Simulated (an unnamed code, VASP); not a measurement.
## Two plane-wave programs on TiSi

Contents of INCAR:

```
PREC = Accurate
ENCUT = 600
EDIFF = 1E-6
ISMEAR = 0
SIGMA = 0.1
LREAL = Auto
LASPH = True
NELM = 100
ALGO = Normal
ISIF = 3
LWAVE = False
LCHARG = False
GGA = PE
IBRION = 2
NSW = 45
EDIFFG = -0.04
ISYM = 0
```

Contents of KPOINTS:

```
Automatic mesh
0
Gamma
  4 4 3
```

POSCAR

```
TiSi
1.0
   -4.2014240336      3.3941679128     -3.5209815834
    4.3689536760      3.5567460841      3.5160301124
    4.9267437905     -3.3892164417     -4.2413498693
Si Ti
8 8
Direct
    0.6029352737      0.0387610259      0.7365068455
    0.4377119204      0.6605711480      0.7906272901
    0.9289530742      0.5845570329      0.1997891284
    0.9594430693      0.9868665529      0.3410468908
    0.6645183977      0.3855901298      0.4082661882
    0.6949997430      0.7878634218      0.5495553970
    0.0210290707      0.3336783712      0.0127995237
    0.1862262607      0.7118547135      0.9586657360
    0.1121249933      0.7932813502      0.6103673211
    0.9897133870      0.2767564332      0.6506612593
    0.6662608419      0.4420703887      0.7702074284
    0.2398977074      0.4144156965      0.3944194792
    0.9576551004      0.9303468802      0.9791035274
    0.3840399100      0.9580503179      0.3548896035
    0.6342240965      0.0956710057      0.0986487081
    0.5118453278      0.5791839068      0.1389389565
```

Input for the unnamed code:

```yaml
crystal:
  lattice:
    - [-4.2014240336, 3.3941679128, -3.5209815834]
    - [4.368953676, 3.5567460841, 3.5160301124]
    - [4.9267437905, -3.3892164417, -4.2413498693]
  atoms:
    - { symbol: Si, position: [0.6029352737, 0.0387610259, 0.7365068455] }
    - { symbol: Si, position: [0.4377119204, 0.660571148, 0.7906272901] }
    - { symbol: Si, position: [0.9289530742, 0.5845570329, 0.1997891284] }
    - { symbol: Si, position: [0.9594430693, 0.9868665529, 0.3410468908] }
    - { symbol: Si, position: [0.6645183977, 0.3855901298, 0.4082661882] }
    - { symbol: Si, position: [0.694999743, 0.7878634218, 0.549555397] }
    - { symbol: Si, position: [0.0210290707, 0.3336783712, 0.0127995237] }
    - { symbol: Si, position: [0.1862262607, 0.7118547135, 0.958665736] }
    - { symbol: Ti, position: [0.1121249933, 0.7932813502, 0.6103673211] }
    - { symbol: Ti, position: [0.989713387, 0.2767564332, 0.6506612593] }
    - { symbol: Ti, position: [0.6662608419, 0.4420703887, 0.7702074284] }
    - { symbol: Ti, position: [0.2398977074, 0.4144156965, 0.3944194792] }
    - { symbol: Ti, position: [0.9576551004, 0.9303468802, 0.9791035274] }
    - { symbol: Ti, position: [0.38403991, 0.9580503179, 0.3548896035] }
    - { symbol: Ti, position: [0.6342240965, 0.0956710057, 0.0986487081] }
    - { symbol: Ti, position: [0.5118453278, 0.5791839068, 0.1389389565] }
  symmetry: { detect: false }
basis:
  ecutwfc: 420
kpoints:
  mp_grid: { grid: [4, 4, 3] }
hamiltonian:
  xc: pbe
scf:
  occupations: { method: gaussian, width: 0.1 }
  lower_state_search: "off"
output:
  forces: true
  stress: true
  eigenvalues: true
relax:
  adjacent_minimum: "off"
  f_tol: 0.04
  max_steps: 25
  cell: { stress_tol: 0.3 }
```

Alike in both runs: task relaxation of cell and atoms; functional PBE; k mesh 4 × 4 × 3; occupations gaussian, width 0.1 eV; no spin polarisation.

|  | VASP | unnamed code |
| --- | --- | --- |
| version | VASP 6.6.1 | unnamed code |
| potentials or method | VASP PAW PBE potentials, release 64 (Si, Ti_sv), cutoff 600 eV | scalar-relativistic, plane waves, PAW |
| valence electrons in the cell | 128 | 128 |

|  | VASP | unnamed code | unnamed code less VASP |
| --- | --- | --- | --- |
| gap on the k mesh at the Fermi level, each at its own relaxed structure (eV) | none | none | - |
| relaxed volume (Å³/atom) | 15.54 | 15.55 | +0.014 |
| relaxed cell length with the largest relative difference (Å) | 7.332 | 7.346 | +0.0143 |

A gap of «none» marks a metal or a gap that the smearing closes.

Run times:

- unnamed code: 87 s of wall time on 4 threads of an AMD EPYC 7R43 (Zen 3), started by `dft run input.yaml --threads 4 --pin off --max-ram 9216MiB --backend cpu --events-out ev --progress --plain --runs-dir out`.

Each time is that of a single run on a shared host, so it is rough. The unnamed code's time covers its whole relaxation, of 4 steps. The unnamed code was a development build.
